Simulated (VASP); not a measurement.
# K2P (Fm-3m) in VASP: single point with PBE

Aim: the single point of K2P with PBE.

Everything below comes from runs of VASP 6.6.1. Logs are shortened: lines on timing, memory, paths and dates and some standing lists are left out, and cuts for length are marked.

### 1 The cell of the first run

The structure is cubic, space group Fm-3m (No. 225). Conventional cell: a = 6.874 Å, b = 6.874 Å, c = 6.874 Å, α = 90.00°, β = 90.00°, γ = 90.00°. Within 3.9 Å of K (site symmetry -43m) lie 4 P at 2.98 Å and 6 K at 3.44 Å. Within 3.9 Å of P (site symmetry m-3m) lie 8 K at 2.98 Å.

### 2 Single point, PBE

POSCAR reads:

```
K2P
1.0
    0.0000000000      3.4371180000      3.4371180000
    3.4371180000      0.0000000000      3.4371180000
    3.4371180000      3.4371180000      0.0000000000
K P
2 1
Direct
    0.2500000000      0.2500000000      0.2500000000
    0.7500000000      0.7500000000      0.7500000000
    0.0000000000      0.0000000000      0.0000000000
```

INCAR.step1 reads:

```
  PREC = Accurate
  ENCUT = 400
  EDIFF = 1E-6
  ISMEAR = -1
  SIGMA = 0.1
  LREAL = False
  LASPH = True
  NELM = 120
  ALGO = Normal
  ISIF = 2
  LWAVE = False
  LCHARG = True
  GGA = PE
  NBANDS = 18
  GGA_COMPAT = False
  NEDOS = 2001
  LORBIT = 11
```

KPOINTS.step1 reads:

```
Automatic mesh
0
Gamma
  9 9 9
```

INCAR.step2 reads:

```
  PREC = Accurate
  ENCUT = 400
  EDIFF = 1E-6
  ISMEAR = -5
  SIGMA = 0.1
  LREAL = False
  LASPH = True
  NELM = 120
  ALGO = Normal
  ISIF = 2
  LWAVE = False
  LCHARG = False
  GGA = PE
  LORBIT = 11
  NEDOS = 1001
  ICHARG = 11
  GGA_COMPAT = False
```

KPOINTS.step2 reads:

```
Automatic mesh
0
Gamma
  14 14 14
```

Potentials or basis: VASP PAW PBE potentials, release 64 (K_sv, P).

On the command line:

```bash
> cat potpaw_PBE.64/K_sv/POTCAR potpaw_PBE.64/P/POTCAR > POTCAR
> cp INCAR.step1 INCAR
> cp KPOINTS.step1 KPOINTS
> mpirun -np 1 vasp_std > vasp.out
> cp INCAR.step2 INCAR
> cp KPOINTS.step2 KPOINTS
> mpirun -np 1 vasp_std > vasp.out
```

OUTCAR:

```text
PREC = Accurate
   ENCUT = 400
   EDIFF = 1E-6
   ISMEAR = -5
   LREAL = False
   LASPH = True
   NELM = 120
   ISIF = 2
   GGA = PE
   LORBIT = 11
   ICHARG = 11

 ion  position               nearest neighbor table
   1  0.250  0.250  0.250-   3 2.98   3 2.98   3 2.98   3 2.98   2 3.44   2 3.44   2 3.44   2 3.44
                             2 3.44   2 3.44
   2  0.750  0.750  0.750-   3 2.98   3 2.98   3 2.98   3 2.98   1 3.44   1 3.44   1 3.44   1 3.44
                             1 3.44   1 3.44
   3  0.000  0.000  0.000-   2 2.98   2 2.98   2 2.98   1 2.98   2 2.98   1 2.98   1 2.98   1 2.98

  LATTYP: Found a face centered cubic cell.
 ALAT       =     6.8742360000

  Lattice vectors:

 A1 = (   0.0000000000,   3.4371180000,   3.4371180000)
 A2 = (   3.4371180000,   0.0000000000,   3.4371180000)
 A3 = (   3.4371180000,   3.4371180000,   0.0000000000)

Analysis of symmetry for initial positions (statically):
=====================================================================
 Subroutine PRICEL returns:
 Original cell was already a primitive cell.

 Routine SETGRP: Setting up the symmetry group for a
 face centered cubic supercell.

 Subroutine GETGRP returns: Found 48 space group operations
 (whereof 48 operations were pure point group operations)
 out of a pool of 48 trial point group operations.

The static configuration has the point symmetry O_h .

Analysis of symmetry for dynamics (positions and initial velocities):
=====================================================================
 Subroutine PRICEL returns:
 Original cell was already a primitive cell.

 Routine SETGRP: Setting up the symmetry group for a
 face centered cubic supercell.

 Subroutine GETGRP returns: Found 48 space group operations
 (whereof 48 operations were pure point group operations)
 out of a pool of 48 trial point group operations.

The dynamic configuration has the point symmetry O_h .

 Subroutine INISYM returns: Found 48 space group operations
 (whereof 48 operations are pure point group operations),
 and found     1 'primitive' translations

----------------------------------------------------------------------------------------

                                     Primitive cell

  volume of cell :      81.2107

  direct lattice vectors                    reciprocal lattice vectors
     0.000000000  3.437118000  3.437118000    -0.145470711  0.145470711  0.145470711
     3.437118000  0.000000000  3.437118000     0.145470711 -0.145470711  0.145470711
     3.437118000  3.437118000  0.000000000     0.145470711  0.145470711 -0.145470711

  length of vectors
     4.860818891  4.860818891  4.860818891     0.251962663  0.251962663  0.251962663

  position of ions in fractional coordinates (direct lattice)
     0.250000000  0.250000000  0.250000000
     0.750000000  0.750000000  0.750000000
     0.000000000  0.000000000  0.000000000

  ion indices of the primitive-cell ions
   primitive index   ion index
                 1           1
                 2           2
                 3           3

----------------------------------------------------------------------------------------

 KPOINTS: Automatic mesh

Automatic generation of k-mesh.
 Grid dimensions read from file:
 generate k-points for:   14   14   14

 Generating k-lattice:

  Cartesian coordinates                     Fractional coordinates (reciprocal lattice)
    -0.010390765  0.010390765  0.010390765     0.071428571  0.000000000  0.000000000
     0.010390765 -0.010390765  0.010390765     0.000000000  0.071428571  0.000000000
     0.010390765  0.010390765 -0.010390765     0.000000000  0.000000000  0.071428571

  Length of vectors
     0.017997333  0.017997333  0.017997333

  Shift w.r.t. Gamma in fractional coordinates (k-lattice)
     0.000000000  0.000000000  0.000000000

 TETIRR: Found    389 inequivalent tetrahedra from    16464

 Subroutine IBZKPT returns following result:
 ===========================================

 Found    104 irreducible k-points:

 Following reciprocal coordinates:
            Coordinates               Weight
  0.000000  0.000000  0.000000      1.000000
  0.071429  0.000000  0.000000      8.000000
  0.142857  0.000000  0.000000      8.000000
  0.214286  0.000000  0.000000      8.000000
  0.285714  0.000000  0.000000      8.000000
  0.357143  0.000000  0.000000      8.000000
[... 16 lines left out ...]
  0.214286  0.142857  0.000000     24.000000
  0.285714  0.142857  0.000000     24.000000
 [... further k-points ...]
   k-points           NKPTS =    104   k-points in BZ     NKDIM =    104   number of bands    NBANDS=     15
   number of dos      NEDOS =   1001   number of ions     NIONS =      3
   total plane-waves  NPLWV =  32768
   dimension x,y,z NGX =    32 NGY =   32 NGZ =   32
   dimension x,y,z NGXF=    64 NGYF=   64 NGZF=   64
   ions per type =               2   1
   NGX,Y,Z   is equivalent  to a cutoff of  10.94, 10.94, 10.94 a.u.
   NGXF,Y,Z  is equivalent  to a cutoff of  21.89, 21.89, 21.89 a.u.
 SYSTEM =  unknown system
   PREC   = accura    normal or accurate (medium, high low for compatibility)
   ISTART =      0    job   : 0-new  1-cont  2-samecut
   ICHARG =     11    charge: 1-file 2-atom 10-const
   ISPIN  =      1    spin polarized calculation?
   LNONCOLLINEAR =      F non collinear calculations
   LSORBIT =      F    spin-orbit coupling
   LASPH  =      T    aspherical Exc in radial PAW
   ENCUT  =  400.0 eV  29.40 Ry    5.42 a.u.   7.93  7.93  7.93*2*pi/ulx,y,z
   NELM   =    120;   NELMIN=  2; NELMDL=  0     # of ELM steps
   EDIFF  = 0.1E-05   stopping-criterion for ELM
   LREAL  =      F    real-space projection
   EDIFFG = 0.1E-04   stopping-criterion for IOM
   NSW    =      0    number of steps for IOM
   IBRION =     -1    ionic relax: 0-MD 1-quasi-New 2-CG
   NFREE  =      0    steps in history (QN), initial steepest desc. (CG)
   ISIF   =      2    stress and relaxation
   ISYM   =      2    0-nonsym 1-usesym 2-fastsym
   POTIM  = 0.5000    time-step for ionic-motion
   TEBEG  =    0.0;   TEEND  =   0.0 temperature during run
   PSTRESS=    0.0 pullay stress
   NELECT =      23.0000    total number of electrons
   NUPDOWN=      -1.0000    fix difference up-down
   EMIN   =  10.00;   EMAX   =-10.00  energy-range for DOS
   EFERMI =   0.00;   METHOD = LEGACY
   ISMEAR =    -5;   SIGMA  =   0.10  broadening in eV -4-tet -1-fermi 0-gaus
   EFERMI_NEDOS =   21; number of points for ismear=-14 and -15
   IALGO  =     38    algorithm
   IMIX   =      4    mixing-type and parameters
     AMIX     =   0.40;   BMIX     =  1.00
     AMIX_MAG =   1.60;   BMIX_MAG =  1.00
  volume/ion in A,a.u.               =      27.07       182.68
  Fermi-wavevector in a.u.,A,eV,Ry     =   1.075094  2.031633 15.725975  1.155827
  Thomas-Fermi vector in A             =   2.210941
   LORBIT       =     11    0 simple, 1 ext, 2 COOP (PROOUT), +10 PAW based schemes
   GGA     = PE    functional components
   LHFCALC =     F    Hartree Fock is set to
   AEXX    =    0.0000 exact exchange contribution
   IVDW    =     0    specifies the selected vdW correction
   LEPSILON=     F    determine dielectric tensor
   LRPA    =     F    only Hartree local field effects (RPA)
 non-spin polarized calculation
 Fermi weights with tetrahedron method with Bloechl corrections
  energy-cutoff  :      400.00
  volume of cell :       81.21
 maximum number of plane-waves:      1492

 number of electron      22.9999995 magnetization

 Free energy of the ion-electron system (eV)
  ---------------------------------------------------
  ext. energy  EPLUGINS =         0.00000000
  ---------------------------------------------------
  free energy    TOTEN  =        -6.67855347 eV

  energy without entropy =       -6.67855347  energy(sigma->0) =       -6.67855347

 E-fermi :   1.3924     XC(G=0):  -8.3669

 val. band max:        1.4000932585   @ k =   0.4286   0.3571   0.0714
 cond. band min:       1.4008001758   @ k =  -0.4286   0.2143   0.0000
 fundamental gap:      0.0007069172
 Fermi energy:         1.3923599883

 k-point     1 :       0.0000    0.0000    0.0000
  band No.  band energies     occupation
      1     -28.1955      2.00000
      2     -27.9967      2.00000
      3     -11.8933      2.00000
      4     -11.8933      2.00000
      5     -11.8933      2.00000
      6     -11.4527      2.00000
      7     -11.4527      2.00000
      8     -11.4527      2.00000
      9      -6.8948      2.00000
     10       0.9277      2.00000
     11       0.9277      2.00000
     12       0.9277      2.00000
     13       4.1183      0.00000
     14       5.8186      0.00000
     15       5.8186      0.00000

 k-point     2 :       0.0714    0.0000    0.0000
  band No.  band energies     occupation
      1     -28.1928      2.00000
      2     -27.9990      2.00000
      3     -11.8923      2.00000
      4     -11.8890      2.00000
      5     -11.8890      2.00000
      6     -11.4697      2.00000
      7     -11.4594      2.00000
      8     -11.4594      2.00000
      9      -6.8661      2.00000
     10       0.8728      2.00000
     11       0.9454      2.00000
     12       0.9454      2.00000
     13       4.2699      0.00000
     14       5.8383      0.00000
     15       5.8383      0.00000
[... 365 lines left out ...]
      3     -11.9314      2.00000
      4     -11.9275      2.00000
      5     -11.7380      2.00000
      6     -11.7122      2.00000
      7     -11.4422      2.00000
      8     -11.4380      2.00000
      9      -6.6746      2.00000
     10       0.5386      2.00000
     11       1.1056      2.00000
     12       1.1177      2.00000
     13       5.0805      0.00000
     14       5.8680      0.00000
     15       6.1290      0.00000

 k-point    24 :       0.2857    0.1429    0.0000
  band No.  band energies     occupation
      1     -28.1611      2.00000
      2     -28.0271      2.00000
      3     -11.9418      2.00000
      4     -11.9232      2.00000
      5     -11.7907      2.00000
      6     -11.6857      2.00000
      7     -11.4658      2.00000
      8     -11.4513      2.00000
      9      -6.5733      2.00000
     10       0.4742      2.00000
     11       1.1537      2.00000
     12       1.1975      2.00000
     13       5.2174      0.00000
     14       6.1582      0.00000
     15       6.2736      0.00000

 [... further k-points ...]

------------------------ aborting loop because EDIFF is reached ----------------------------------------

  FORCE on cell =-STRESS in cart. coord.  units (eV):
  Direction    XX          YY          ZZ          XY          YZ          ZX
  --------------------------------------------------------------------------------------
  -------------------------------------------------------------------------------------
  Total        5.2560781      5.2560781      5.2560781     -0.0000000      0.0000000     -0.0000000
  in kB      103.6952998    103.6952998    103.6952998     -0.0000000      0.0000000     -0.0000000
  external PRESSURE =     103.6952998 kB  Pullay stress =       0.0000000 kB

 VOLUME and BASIS-vectors are now :
 -----------------------------------------------------------------------------
  energy-cutoff  :      400.00
  volume of cell :       81.21
      direct lattice vectors                 reciprocal lattice vectors
     0.000000000  3.437118000  3.437118000    -0.145470711  0.145470711  0.145470711
     3.437118000  0.000000000  3.437118000     0.145470711 -0.145470711  0.145470711
     3.437118000  3.437118000  0.000000000     0.145470711  0.145470711 -0.145470711

 POSITION                                       TOTAL-FORCE (eV/Angst)
 -----------------------------------------------------------------------------------
      1.71856      1.71856      1.71856         0.000000     -0.000000     -0.000000
      5.15568      5.15568      5.15568        -0.000000     -0.000000      0.000000
      0.00000      0.00000      0.00000         0.000000      0.000000     -0.000000
 -----------------------------------------------------------------------------------
    total drift:                               -0.000000     -0.000000      0.000000

  FREE ENERGIE OF THE ION-ELECTRON SYSTEM (eV)
  ---------------------------------------------------
  free  energy   TOTEN  =        -6.6785534737 eV

  energy  without entropy=       -6.6785534737  energy(sigma->0) =       -6.67855347

 total charge

# of ion       s       p       d       tot
------------------------------------------
    1        1.987   5.572   0.074   7.634
    2        1.987   5.572   0.074   7.634
    3        1.063   1.473   0.000   2.536
--------------------------------------------------
tot          5.037  12.618   0.148  17.803
```

Wall time 65 s (1 thread of Intel Xeon 8481C, shared host); peak memory 0.22 GiB.

What came out:

```
Valence electrons inside the program's atomic spheres : K 7.63; P 2.54
```

Levels at points of the mesh, in eV from the Fermi level:
| k point | band 10 | band 11 | band 12 | band 13 | band 14 | band 15 |
| --- | --- | --- | --- | --- | --- | --- |
| (0.00, 0.00, 0.00) | -0.46 | -0.46 | -0.46 | 2.73 | 4.43 | 4.43 |
| (0.50, 0.00, 0.00) | -0.91 | -0.08 | -0.08 | 4.59 | 5.09 | 5.09 |
| (0.50, 0.50, 0.00) | -1.20 | 0.18 | 0.18 | 2.51 | 4.67 | 5.94 |
